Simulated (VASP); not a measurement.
CaF2: single point with LDA

The system is CaF2.

```
Ca F
1.0
     5.93933    0.00000    0.00000
     0.00000    3.62213    0.00000
     0.00000    0.00000    7.04721
Ca F
4 8
Cartesian
  1.5082 0.9055 6.3450
  4.4311 2.7166 0.7022
  4.4779 0.9055 4.2258
  1.4614 2.7166 2.8214
  2.9316 0.9055 1.0864
  3.0078 2.7166 5.9608
  5.9012 0.9055 2.4372
  0.0381 2.7166 4.6100
  3.7943 2.7166 2.9441
  2.1450 0.9055 4.1031
  0.8247 2.7166 0.5795
  5.1146 0.9055 6.4677
```

This cell differs from its parent crystal: volume scaled by 1.10, then relaxed in part.

```yaml
Program: VASP 6.6.1
Task: single point
Functional: LDA
Potentials_or_basis: VASP PAW LDA potentials, release 64 (Ca_sv, F)
Cutoff: 600 eV
k_mesh: 4 × 6 × 4
Occupations: gaussian, width 0.02 eV
Spin: no spin polarisation
```

The pressure is -6.3 GPa and the largest force is 0.041 eV/Å. The band gap on the k mesh is 7.30 eV, direct.

Forces on the atoms (eV/Å):
```
Ca  -0.019  0.000 -0.036
Ca   0.019  0.000  0.036
Ca  -0.019  0.000  0.036
Ca   0.019  0.000 -0.036
F    0.000  0.000  0.038
F    0.000  0.000 -0.038
F    0.000  0.000 -0.038
F    0.000  0.000  0.038
F    0.001  0.000 -0.002
F   -0.001  0.000  0.002
F    0.001  0.000  0.002
F   -0.001  0.000 -0.002
```

Levels at points of the mesh, in eV from the valence-band top:
```csv
k point,band 45,band 46,band 47,band 48,band 49,band 50,band 51,band 52
"(0.00, 0.00, 0.00)",-0.31,-0.21,-0.11,0.00,7.30,7.91,8.33,8.34
"(0.50, 0.00, 0.00)",-0.37,-0.37,-0.11,-0.11,8.43,8.43,8.71,8.71
"(0.00, 0.50, 0.00)",-0.33,-0.33,-0.24,-0.24,8.61,8.61,8.82,8.82
"(0.50, 0.50, 0.00)",-0.34,-0.34,-0.34,-0.34,8.81,8.81,8.81,8.81
"(0.00, 0.00, 0.50)",-0.31,-0.31,-0.25,-0.25,8.31,8.31,8.36,8.36
"(0.50, 0.00, 0.50)",-0.43,-0.43,-0.15,-0.15,8.67,8.67,8.78,8.78
"(0.00, 0.50, 0.50)",-0.29,-0.29,-0.26,-0.26,8.56,8.56,8.74,8.74
"(0.50, 0.50, 0.50)",-0.27,-0.27,-0.27,-0.27,8.81,8.81,8.81,8.81
```

Wall time 11 min on 1 thread of AMD EPYC 7R13 (shared host), peak memory 0.37 GiB.

 A k mesh can miss the band edges.
